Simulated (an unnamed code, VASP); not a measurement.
# Two plane-wave programs on HfS2

Contents of INCAR:

```
SYSTEM = HfS2
PREC = Accurate
ENCUT = 400
EDIFF = 1E-6
ISMEAR = 0
SIGMA = 0.04
LREAL = .False.
LASPH = .True.
NELM = 120
ALGO = Normal
ISIF = 2
LWAVE = .False.
LCHARG = .False.
LDIPOL = .True.
IDIPOL = 3
DIPOL = 0.5 0.5 0.632
GGA = PS
IVDW = 12
NBANDS = 18
GGA_COMPAT = .False.
NELMDL = -8
```

KPOINTS

```
Automatic mesh
0
Gamma
  12 12 1
  0 0 0
```

POSCAR

```
HfS2
1.0
    3.5697200670      0.0000000000      0.0000000000
   -1.7848600335      3.0914682624      0.0000000000
    0.0000000000      0.0000000000     24.7000000000
S Hf
2 1
Direct
    0.3333333333      0.6666666667      0.5730172199
    0.0000000000      0.0000000000      0.6908101338
    0.6666666667      0.3333333333      0.6320077069
```

Input for the unnamed code:

```yaml
crystal:
  lattice:
    - [3.569720067, 0.0, 0.0]
    - [-1.7848600335, 3.0914682624, 0.0]
    - [0.0, 0.0, 24.7]
  atoms:
    - { symbol: S, position: [0.3333333333, 0.6666666667, 0.5730172199] }
    - { symbol: Hf, position: [0.6666666667, 0.3333333333, 0.6320077069] }
    - { symbol: S, position: [0.0, 0.0, 0.6908101338] }
basis:
  ecutwfc: 420
kpoints:
  mp_grid: { grid: [12, 12, 1] }
hamiltonian:
  xc: pbesol
  dispersion: d3bj
  pseudopotentials: { kind: paw, paw: { folder: soft_1 } }
scf:
  occupations: { method: gaussian, width: 0.04 }
  n_extra_bands: 7
  max_iter: 160
output:
  forces: true
  eigenvalues: true
  write_density: true
  write_potential: true
  elf: true
  volumetric_format: npy
efield:
  axis: 3
  dipole_correction: true
```

Alike in both runs: task single point; functional PBEsol; dispersion D3(BJ); k mesh 12 × 12 × 1; occupations gaussian, width 0.04 eV; no spin polarisation.

|  | VASP | unnamed code |
| --- | --- | --- |
| version | VASP 6.6.1 | unnamed code |
| potentials or method | VASP PAW PBE potentials, release 64 (S, Hf_pv), cutoff 400 eV | scalar-relativistic, plane waves, PAW |
| valence electrons in the cell | 22 | 38 |

|  | VASP | unnamed code | unnamed code less VASP |
| --- | --- | --- | --- |
| gap on the k mesh at the Fermi level (eV) | 1.03 | 1.01 | -0.023 |
| least direct gap on the mesh (eV) | 1.98 | 1.95 | -0.030 |
| rms of the force components (eV/Å) | 0.026 | 0.018 | -0.0082 |

VASP's potentials were made for PBE, not for PBEsol, and the unnamed code warns of the same on its side. VASP's potentials hold 22 valence electrons a cell and the unnamed code's 38, so a difference there can come from the potentials and not from the codes.

Spin-orbit coupling is off throughout.

Time and hardware:

|  | unnamed code | VASP |
| --- | --- | --- |
| wall time | 8.8 s | not given |
| run on | 2 threads | 1 core |
| processor | Arm Neoverse V1 | Intel Xeon 8259CL |
| launch command | `dft run input.yaml --threads 2 --pin off --max-ram 5120MiB --backend cpu --events-out ev --progress --plain --runs-dir out` | `mpirun -np 1 vasp_std > vasp.out` |

Each run was timed once on a host shared with other jobs, which can slow it. A run may also have computed things that aren't shown. The unnamed code was a development build.
